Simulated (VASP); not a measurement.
# P (R3m) in VASP: further runs

The runs below take P through single point, with PBEsol+D3(BJ).

Everything below comes from runs of VASP 6.6.1. Logs are shortened: lines on timing, memory, paths and dates and some standing lists are left out, and cuts for length are marked.

## (1) The cell of the first run

It takes space group R3m (No. 160, trigonal). The conventional cell has a = 6.787 Å, b = 6.787 Å, c = 8.333 Å, α = 90.00°, β = 90.00°, γ = 120.00°. Within 3.1 Å of P (site symmetry 3m) lie 6 P at 2.35 to 2.46 Å. Within 3.1 Å of P (site symmetry m) lie 6 P at 2.32 to 2.49 Å. P (site symmetry 3m) has 6 P at 2.32 to 2.49 Å within 3.1 Å. Within 3.1 Å of P (site symmetry m) lie 6 P at 2.32 to 2.49 Å.

## (2) Single point, PBEsol+D3(BJ) (atom 1 (P) moved +0.050 Å along Cartesian [0 0 1])

INCAR

```
ALGO = Normal
EDIFF = 1E-6
ENCUT = 520
GGA = PS
ISIF = 2
ISMEAR = 0
IVDW = 12
LASPH = True
LCHARG = True
LELF = True
LREAL = False
LVHAR = True
LWAVE = False
NBANDS = 30
NELM = 60
PREC = Accurate
SIGMA = 0.15
```

KPOINTS

```
k-points
0
Gamma
  12 12 12
```

POSCAR

```
P
1.0
   -3.3933973681     -1.9591788840      2.7775152918
    3.3933973681     -1.9591788840      2.7775152918
    0.0000000000      3.9183577679      2.7775152918
P
8
Direct
    0.2472949350      0.2472949350      0.2472949350
    0.7412943680      0.7412943680      0.2412943680
    0.7412943680      0.2412943680      0.7412943680
    0.2412943680      0.7412943680      0.7412943680
    0.7587056320      0.7587056320      0.7587056320
    0.2587056320      0.2587056320      0.7587056320
    0.2587056320      0.7587056320      0.2587056320
    0.7587056320      0.2587056320      0.2587056320
```

Potentials or basis: VASP PAW PBE potentials, release 64 (P).

Command:

```sh
$ cat potpaw_PBE.64/P/POTCAR > POTCAR
$ mpirun -np 1 vasp_std > vasp.out
```

OUTCAR:

```text
EDIFF = 1E-6
   ENCUT = 520
   GGA = PS
   ISIF = 2
   ISMEAR = 0
   IVDW = 12
   LASPH = True
   LREAL = False
   NELM = 60
   PREC = Accurate
 IVDW          = 12

 ion  position               nearest neighbor table
   1  0.247  0.247  0.247-   6 2.35   7 2.35   8 2.35   6 2.46   8 2.46   7 2.46
   2  0.741  0.741  0.241-   5 2.32   7 2.32   8 2.32   5 2.49   7 2.49   8 2.49
   3  0.741  0.241  0.741-   8 2.32   6 2.32   5 2.32   8 2.49   6 2.49   5 2.49
   4  0.241  0.741  0.741-   7 2.32   6 2.32   5 2.32   7 2.49   5 2.49   6 2.49
   5  0.759  0.759  0.759-   2 2.32   3 2.32   4 2.32   2 2.49   3 2.49   4 2.49
   6  0.259  0.259  0.759-   3 2.32   4 2.32   1 2.35   1 2.46   4 2.49   3 2.49
   7  0.259  0.759  0.259-   4 2.32   2 2.32   1 2.35   1 2.46   4 2.49   2 2.49
   8  0.759  0.259  0.259-   3 2.32   2 2.32   1 2.35   1 2.46   3 2.49   2 2.49

  LATTYP: Found a trigonal (rhomboedric) cell.
 ALAT       =     4.8029281479
 COS(alpha) =     0.0016398129

  Lattice vectors:

 A1 = (  -3.3933973681,  -1.9591788840,   2.7775152918)
 A2 = (   3.3933973681,  -1.9591788840,   2.7775152918)
 A3 = (   0.0000000000,   3.9183577679,   2.7775152918)

Analysis of symmetry for initial positions (statically):
=====================================================================
 Subroutine PRICEL returns:
 Original cell was already a primitive cell.

 Routine SETGRP: Setting up the symmetry group for a
 trigonal (rhombohedral) supercell.

 Subroutine GETGRP returns: Found  6 space group operations
 (whereof  6 operations were pure point group operations)
 out of a pool of 12 trial point group operations.

The static configuration has the point symmetry C_3v.

Analysis of symmetry for dynamics (positions and initial velocities):
=====================================================================
 Subroutine PRICEL returns:
 Original cell was already a primitive cell.

 Routine SETGRP: Setting up the symmetry group for a
 trigonal (rhombohedral) supercell.

 Subroutine GETGRP returns: Found  6 space group operations
 (whereof  6 operations were pure point group operations)
 out of a pool of 12 trial point group operations.

The dynamic configuration has the point symmetry C_3v.

 Subroutine INISYM returns: Found  6 space group operations
 (whereof  6 operations are pure point group operations),
 and found     1 'primitive' translations

----------------------------------------------------------------------------------------

                                     Primitive cell

  volume of cell :     110.7941

  direct lattice vectors                    reciprocal lattice vectors
    -3.393397368 -1.959178884  2.777515292    -0.147344960 -0.085069652  0.120011340
     3.393397368 -1.959178884  2.777515292     0.147344960 -0.085069652  0.120011340
     0.000000000  3.918357768  2.777515292     0.000000000  0.170139305  0.120011340

  length of vectors
     4.802928148  4.802928148  4.802928148     0.208206880  0.208206880  0.208206880

  position of ions in fractional coordinates (direct lattice)
     0.247294935  0.247294935  0.247294935
     0.741294368  0.741294368  0.241294368
     0.741294368  0.241294368  0.741294368
     0.241294368  0.741294368  0.741294368
     0.758705632  0.758705632  0.758705632
     0.258705632  0.258705632  0.758705632
     0.258705632  0.758705632  0.258705632
     0.758705632  0.258705632  0.258705632

  ion indices of the primitive-cell ions
   primitive index   ion index
                 1           1
                 2           2
                 3           3
                 4           4
                 5           5
                 6           6
                 7           7
                 8           8

----------------------------------------------------------------------------------------

 KPOINTS: k-points

Automatic generation of k-mesh.
 Grid dimensions read from file:
 generate k-points for:   12   12   12

 Generating k-lattice:

  Cartesian coordinates                     Fractional coordinates (reciprocal lattice)
    -0.012278747 -0.007089138  0.010000945     0.083333333  0.000000000  0.000000000
     0.012278747 -0.007089138  0.010000945     0.000000000  0.083333333  0.000000000
     0.000000000  0.014178275  0.010000945    -0.000000000 -0.000000000  0.083333333

  Length of vectors
     0.017350573  0.017350573  0.017350573

  Shift w.r.t. Gamma in fractional coordinates (k-lattice)
     0.000000000  0.000000000  0.000000000

 Subroutine IBZKPT returns following result:
 ===========================================

 Found    189 irreducible k-points:

 Following reciprocal coordinates:
            Coordinates               Weight
  0.000000  0.000000  0.000000      1.000000
  0.083333 -0.000000  0.000000      6.000000
  0.166667 -0.000000  0.000000      6.000000
  0.250000  0.000000  0.000000      6.000000
  0.333333 -0.000000  0.000000      6.000000
  0.416667 -0.000000  0.000000      6.000000
[... 16 lines left out ...]
  0.500000  0.166667  0.000000     12.000000
 -0.416667  0.166667 -0.000000     12.000000
 [... further k-points ...]
   k-points           NKPTS =    189   k-points in BZ     NKDIM =    189   number of bands    NBANDS=     30
   number of dos      NEDOS =    301   number of ions     NIONS =      8
   total plane-waves  NPLWV =  46656
   dimension x,y,z NGX =    36 NGY =   36 NGZ =   36
   dimension x,y,z NGXF=    72 NGYF=   72 NGZF=   72
   ions per type =               8
   NGX,Y,Z   is equivalent  to a cutoff of  12.46, 12.46, 12.46 a.u.
   NGXF,Y,Z  is equivalent  to a cutoff of  24.92, 24.92, 24.92 a.u.
 SYSTEM =  unknown system
   PREC   = accura    normal or accurate (medium, high low for compatibility)
   ISTART =      0    job   : 0-new  1-cont  2-samecut
   ICHARG =      2    charge: 1-file 2-atom 10-const
   ISPIN  =      1    spin polarized calculation?
   LNONCOLLINEAR =      F non collinear calculations
   LSORBIT =      F    spin-orbit coupling
   LASPH  =      T    aspherical Exc in radial PAW
   ENCUT  =  520.0 eV  38.22 Ry    6.18 a.u.   8.93  8.93  8.93*2*pi/ulx,y,z
   NELM   =     60;   NELMIN=  2; NELMDL= -5     # of ELM steps
   EDIFF  = 0.1E-05   stopping-criterion for ELM
   LREAL  =      F    real-space projection
   EDIFFG = 0.1E-04   stopping-criterion for IOM
   NSW    =      0    number of steps for IOM
   IBRION =     -1    ionic relax: 0-MD 1-quasi-New 2-CG
   NFREE  =      0    steps in history (QN), initial steepest desc. (CG)
   ISIF   =      2    stress and relaxation
   ISYM   =      2    0-nonsym 1-usesym 2-fastsym
   POTIM  = 0.5000    time-step for ionic-motion
   TEBEG  =    0.0;   TEEND  =   0.0 temperature during run
   PSTRESS=    0.0 pullay stress
   NELECT =      40.0000    total number of electrons
   NUPDOWN=      -1.0000    fix difference up-down
   EMIN   =  10.00;   EMAX   =-10.00  energy-range for DOS
   EFERMI =   0.00;   METHOD = LEGACY
   ISMEAR =     0;   SIGMA  =   0.15  broadening in eV -4-tet -1-fermi 0-gaus
   EFERMI_NEDOS =   21; number of points for ismear=-14 and -15
   IALGO  =     38    algorithm
   IMIX   =      4    mixing-type and parameters
     AMIX     =   0.40;   BMIX     =  1.00
     AMIX_MAG =   1.60;   BMIX_MAG =  1.00
  volume/ion in A,a.u.               =      13.85        93.46
  Fermi-wavevector in a.u.,A,eV,Ry     =   1.165707  2.202866 18.488580  1.358872
  Thomas-Fermi vector in A             =   2.302229
   LORBIT       =      0    0 simple, 1 ext, 2 COOP (PROOUT), +10 PAW based schemes
   GGA     = PS    functional components
   LHFCALC =     F    Hartree Fock is set to
   AEXX    =    0.0000 exact exchange contribution
   IVDW    =    12    specifies the selected vdW correction
   LEPSILON=     F    determine dielectric tensor
   LRPA    =     F    only Hartree local field effects (RPA)
 non-spin polarized calculation
 Gauss-broadening in eV      SIGMA  =   0.15
  energy-cutoff  :      520.00
  volume of cell :      110.79
 maximum number of plane-waves:      3016
   NGX = 17   NGY = 17   NGZ = 17

 number of electron      40.0000005 magnetization

 Free energy of the ion-electron system (eV)
  ---------------------------------------------------
  ext. energy  EPLUGINS =         0.00000000
  ---------------------------------------------------
  free energy    TOTEN  =       -46.18481442 eV

  energy without entropy =      -46.16092992  energy(sigma->0) =      -46.17287217

 E-fermi :  10.4589     XC(G=0): -11.5887

 val. band max:       10.4551058314   @ k =   0.5000   0.0833  -0.0000
 cond. band min:      10.4705980271   @ k =  -0.2500   0.3333   0.2500
 fundamental gap:      0.0154921957
 Fermi energy:        10.4588790485

 k-point     1 :       0.0000    0.0000    0.0000
  band No.  band energies     occupation
      1      -6.7377      2.00000
      2      -2.1479      2.00000
      3      -2.1479      2.00000
      4      -2.1384      2.00000
      5       1.0050      2.00000
      6       1.0050      2.00000
[... 22 lines left out ...]
     29      16.3455      0.00000
     30      17.1872      0.00000

 k-point     2 :       0.0833   -0.0000    0.0000
  band No.  band energies     occupation
      1      -6.6966      2.00000
      2      -2.3879      2.00000
      3      -2.1078      2.00000
      4      -2.0996      2.00000
      5       1.0246      2.00000
      6       1.0427      2.00000
[... 22 lines left out ...]
     29      16.2336      0.00000
     30      17.2253      0.00000

 k-point     3 :       0.1667   -0.0000    0.0000
  band No.  band energies     occupation
      1      -6.5731      2.00000
      2      -2.9340      2.00000
      3      -1.9883      2.00000
      4      -1.9788      2.00000
      5       1.0500      2.00000
      6       1.0696      2.00000
[... 682 lines left out ...]
     29      16.2187      0.00000
     30      16.2567      0.00000

 k-point    24 :      -0.4167    0.1667   -0.0000
  band No.  band energies     occupation
      1      -5.5506      2.00000
      2      -4.6062      2.00000
      3      -1.9862      2.00000
      4      -1.0336      2.00000
      5      -0.8785      2.00000
      6       0.1381      2.00000
[... 22 lines left out ...]
     29      15.5783      0.00000
     30      16.1463      0.00000

 [... further k-points ...]

------------------------ aborting loop because EDIFF is reached ----------------------------------------

 Edisp (eV)   -3.27376

 E8    (eV) :    -1.9423

  FORCE on cell =-STRESS in cart. coord.  units (eV):
  Direction    XX          YY          ZZ          XY          YZ          ZX
  --------------------------------------------------------------------------------------
  -------------------------------------------------------------------------------------
  Total      -0.04384    -0.04384    -0.39355     0.00000     0.00000     0.00000
  in kB      -0.63394    -0.63394    -5.69114     0.00000     0.00000     0.00000
  external pressure =       -2.32 kB  Pullay stress =        0.00 kB

 VOLUME and BASIS-vectors are now :
 -----------------------------------------------------------------------------
  energy-cutoff  :      520.00
  volume of cell :      110.79
      direct lattice vectors                 reciprocal lattice vectors
    -3.393397368 -1.959178884  2.777515292    -0.147344960 -0.085069652  0.120011340
     3.393397368 -1.959178884  2.777515292     0.147344960 -0.085069652  0.120011340
     0.000000000  3.918357768  2.777515292     0.000000000  0.170139305  0.120011340

 POSITION                                       TOTAL-FORCE (eV/Angst)
 -----------------------------------------------------------------------------------
      0.00000     -0.00000      2.06060        -0.000000      0.000000     -0.317134
      0.00000     -1.95918      4.78811        -0.000000     -0.008779      0.012184
     -1.69670      0.97959      4.78811        -0.007603      0.004389      0.012184
      1.69670      0.97959      4.78811         0.007603      0.004389      0.012184
      0.00000     -0.00000      6.32195        -0.000000     -0.000000      0.005964
      0.00000      1.95918      3.54443        -0.000000      0.037382      0.091539
      1.69670     -0.97959      3.54443         0.032374     -0.018691      0.091539
     -1.69670     -0.97959      3.54443        -0.032374     -0.018691      0.091539
 -----------------------------------------------------------------------------------
    total drift:                               -0.000000      0.000001     -0.000130

  FREE ENERGIE OF THE ION-ELECTRON SYSTEM (eV)
  ---------------------------------------------------
  free  energy   TOTEN  =       -49.4585785955 eV

  energy  without entropy=      -49.4346940991  energy(sigma->0) =      -49.44663635
```

Wall time 9.1 min (1 thread of Intel Xeon 8259CL, shared host); peak memory 0.5 GiB.

Results:

* Free energy: -49.4586 eV
* Pressure: -0.2 GPa
* Largest force: 0.317 eV/Å
* Band gap on the k mesh: zero (bands 20 and 21 overlap by 2.08 eV)
* Dispersion energy per atom: -0.409 eV

Forces in eV/Å, atoms in the order of the input:
```
P    0.000  0.000 -0.317
P    0.000 -0.009  0.012
P   -0.008  0.004  0.012
P    0.008  0.004  0.012
P    0.000  0.000  0.006
P    0.000  0.037  0.092
P    0.032 -0.019  0.092
P   -0.032 -0.019  0.092
```

Caveat: the cell differs from its parent crystal (atom 1 (P) moved +0.050 Å along Cartesian [0 0 1]); the PAW data sets were made with another functional, which shifts forces and pressure a little.

## (3) Single point, PBEsol+D3(BJ) (atom 1 (P) moved +0.150 Å along Cartesian [0 0 1])

INCAR

```
PREC = Accurate
ENCUT = 520
EDIFF = 1E-7
ISMEAR = 0
SIGMA = 0.15
LREAL = False
LASPH = True
NELM = 100
ALGO = Normal
ISIF = 2
LWAVE = False
LCHARG = True
GGA = PS
IVDW = 12
LELF = True
LVHAR = True
NBANDS = 30
```

KPOINTS

```
Automatic mesh
0
Gamma
  12 12 12
```

POSCAR, as its differences from that of step 2:

```diff
@@ -8,3 +8,3 @@
 Direct
-    0.2472949350      0.2472949350      0.2472949350
+    0.2592960691      0.2592960691      0.2592960691
     0.7412943680      0.7412943680      0.2412943680
```

Potentials or basis: VASP PAW PBE potentials, release 64 (P).

Command:

```sh
$ cat potpaw_PBE.64/P/POTCAR > POTCAR
$ mpirun -np 1 vasp_std > vasp.out
```

Run time: 2.8 min. Hardware: 1 thread of Intel Xeon 6975P-C (Granite Rapids), shared host; peak memory 0.49 GiB.

Results (log left out):

| Property | Result |
| --- | --- |
| Free energy | -49.4021 eV |
| Pressure | -0.4 GPa |
| Largest force | 0.801 eV/Å |
| Band gap on the k mesh | zero (bands 20 and 21 overlap by 2.05 eV) |
| Dispersion energy per atom | -0.409 eV |

Forces on the atoms (eV/Å):
```
P    0.000  0.000 -0.801
P    0.000 -0.022  0.148
P   -0.019  0.011  0.148
P    0.019  0.011  0.148
P    0.000  0.000 -0.104
P    0.000  0.085  0.154
P    0.074 -0.043  0.154
P   -0.074 -0.043  0.154
```

Stress tensor (GPa, compression positive):
```
-0.22  0.00  0.00
 0.00 -0.22  0.00
 0.00  0.00 -0.68
```

Levels at points of the mesh, in eV from the Fermi level:
```csv
k point,band 18,band 19,band 20,band 21,band 22,band 23
"(0.00, 0.00, 0.00)",-2.35,-2.27,-1.13,0.39,0.39,0.42
"(0.50, 0.00, 0.00)",-3.15,0.02,0.22,0.72,0.96,1.68
"(0.50, 0.50, 0.00)",-1.33,-1.20,-1.05,0.30,0.57,0.65
"(0.50, 0.50, 0.50)",-1.39,-1.30,-0.97,-0.97,-0.85,-0.85
```

Caveat: the cell differs from its parent crystal (atom 1 (P) moved +0.150 Å along Cartesian [0 0 1]); the PAW data sets were made with another functional, which shifts forces and pressure a little.
